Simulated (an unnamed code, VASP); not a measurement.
**CoSi2: VASP beside the unnamed code**

INCAR

```
PREC     = Accurate       # precision mode
ENCUT    = 520            # plane-wave cutoff, eV
EDIFF    = 1E-6           # SCF threshold, eV
ISMEAR   = 0              # smearing method
SIGMA    = 0.15           # smearing width, eV
LREAL    = F              # projectors in reciprocal space
LASPH    = T              # aspherical terms in the spheres
NELM     = 60             # most SCF steps
ALGO     = Normal         # electronic algorithm
ISIF     = 2              # what is computed and relaxed
LWAVE    = F              # write WAVECAR
LCHARG   = F              # write CHGCAR
GGA      = PE             # functional
NBANDS   = 16             # bands
```

The input KPOINTS:

```
regular mesh
0
Gamma
  16 16 16
```

File POSCAR:

```
CoSi2
1.0
    0.0000000000      2.6799390597      2.8139360127
    2.6799390597      0.0000000000      2.8139360127
    2.6799390597      2.6799390597      0.0000000000
Co Si
1 2
Direct
    0.0000000000      0.0000000000      0.0000000000
    0.2500000000      0.2500000000      0.2500000000
    0.7500000000      0.7500000000      0.7500000000
```

Input for the unnamed code:

```yaml
crystal:
  lattice:
    - [0.0, 2.6799390597, 2.8139360127]
    - [2.6799390597, 0.0, 2.8139360127]
    - [2.6799390597, 2.6799390597, 0.0]
  atoms:
    - { symbol: Co, position: [0.0, 0.0, 0.0] }
    - { symbol: Si, position: [0.25, 0.25, 0.25] }
    - { symbol: Si, position: [0.75, 0.75, 0.75] }
basis:
  ecutwfc: 420
kpoints:
  mp_grid: { grid: [16, 16, 16] }
hamiltonian:
  xc: pbe
scf:
  occupations: { method: gaussian, width: 0.15 }
output:
  forces: true
  stress: true
  eigenvalues: true
```

Change from the starting cell: strain +0.000 along x and y, +0.050 along z, atoms carried along.

Alike in both runs: task single point; functional PBE; k mesh 16 × 16 × 16; occupations gaussian, width 0.15 eV; no spin polarisation.

|  | VASP | unnamed code |
| --- | --- | --- |
| version | VASP 6.6.1 | unnamed code |
| potentials or method | VASP PAW PBE potentials, release 64 (Co, Si) | scalar-relativistic, plane waves, PAW |
| plane-wave cutoff (eV) | 520 | 420 |
| valence electrons in the cell | 17 | 25 |

The unnamed code gave:

```
gap on the k mesh at the Fermi level (eV)                     : none
pressure (GPa)                                                : -7.7
traceless stress, the component that is largest in VASP (GPa) : -2.24
```

Which values does VASP return?

gap on the k mesh at the Fermi level (eV): none; pressure (GPa): -7.9; traceless stress, the component that is largest in VASP (GPa): -2.22.

A gap of «none» marks a metal or a gap that the smearing closes. VASP's potentials hold 17 valence electrons a cell and the unnamed code's 25, so a difference there can come from the potentials and not from the codes.

Run times:

|  | VASP | unnamed code |
| --- | --- | --- |
| wall time | not given | 14 s |
| run on | 1 core | 2 threads |
| processor | Intel Xeon 6975P-C (Granite Rapids) | Intel Xeon at 2.5 GHz (Skylake/Cascade Lake) |
| launch command | `mpirun -np 1 vasp_std > vasp.out` | `dft run input.yaml --threads 2 --pin off --max-ram 5120MiB --backend cpu --events-out ev --progress --plain --runs-dir out` |

Each time is that of a single run on a shared host, so it is rough. A run may also have computed things that aren't shown. The unnamed code was a development build. These times show the scale of the cost.
